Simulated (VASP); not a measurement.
Write the native input for VASP 6.6.1 that does the following.

```
Task                   : single point
Functional             : PBE
Potentials or basis    : VASP PAW PBE potentials, release 64 (Ba_sv, Zn, O)
Cutoff                 : 520 eV
k mesh                 : 4 × 4 × 4
Occupations            : gaussian, width 0.1 eV
Spin                   : collinear spin, ferromagnetic start
Starting moments       : [0.0, 0.0, 0.0, 1.0, 1.0, 1.0, 1.0, 1.0, 1.0] μB
Dipole correction      : no
Further INCAR settings : ALGO = Normal; EDIFF = 1e-07; NBANDS = 49
```

The structure of BaZn2O6 lies in POSCAR:

```
BaZn2O6
1.0
    0.0000000000      4.0513615547      4.0513615547
    4.0513615547      0.0000000000      4.0513615547
    4.0513615547      4.0513615547      0.0000000000
Ba Zn O
1 2 6
Direct
    0.0000000000      0.0000000000      0.0000000000
    0.7500000000      0.7500000000      0.7500000000
    0.2500000000      0.2500000000      0.2500000000
    0.5000000000      0.0000000000      0.0000000000
    0.0000000000      0.5000000000      0.5000000000
    0.0000000000      0.5000000000      0.0000000000
    0.5000000000      0.0000000000      0.5000000000
    0.0000000000      0.0000000000      0.5000000000
    0.5000000000      0.5000000000      0.0000000000
```

This cell differs from its parent crystal: atoms taken out.

The input as run:

INCAR

```
PREC = Accurate ; ENCUT = 520
EDIFF = 1E-7 ; ISMEAR = 0
SIGMA = 0.1 ; LREAL = F
LASPH = T ; NELM = 150
ALGO = Normal ; ISIF = 2
LWAVE = F ; LCHARG = F
ISPIN = 2 ; MAGMOM = 0 0 0 1 1 1 1 1 1
LORBIT = 11 ; GGA = PE
NBANDS = 49
```

KPOINTS

```
Automatic mesh
0
Gamma
  4 4 4
```

Potentials or basis: VASP PAW PBE potentials, release 64 (Ba_sv, Zn, O).

Command:

```sh
$ cat potpaw_PBE.64/Ba_sv/POTCAR potpaw_PBE.64/Zn/POTCAR potpaw_PBE.64/O/POTCAR > POTCAR
$ mpirun -np 1 vasp_std > vasp.out
```

Results of the run:

```
Pressure                                              : 0.9 GPa
Net moment                                            : 5.70 μB per cell
Site moments                                          : Ba -0.02; Zn +0.11; O +0.77 μB
Valence electrons inside the program's atomic spheres : Ba 7.91; Zn 10.77; O 4.82
```

Caveat: the cell differs from its parent crystal (atoms taken out).

Wall time 5.3 min on 1 thread of Intel Xeon 8481C, with other jobs on the host, peak memory 0.44 GiB.
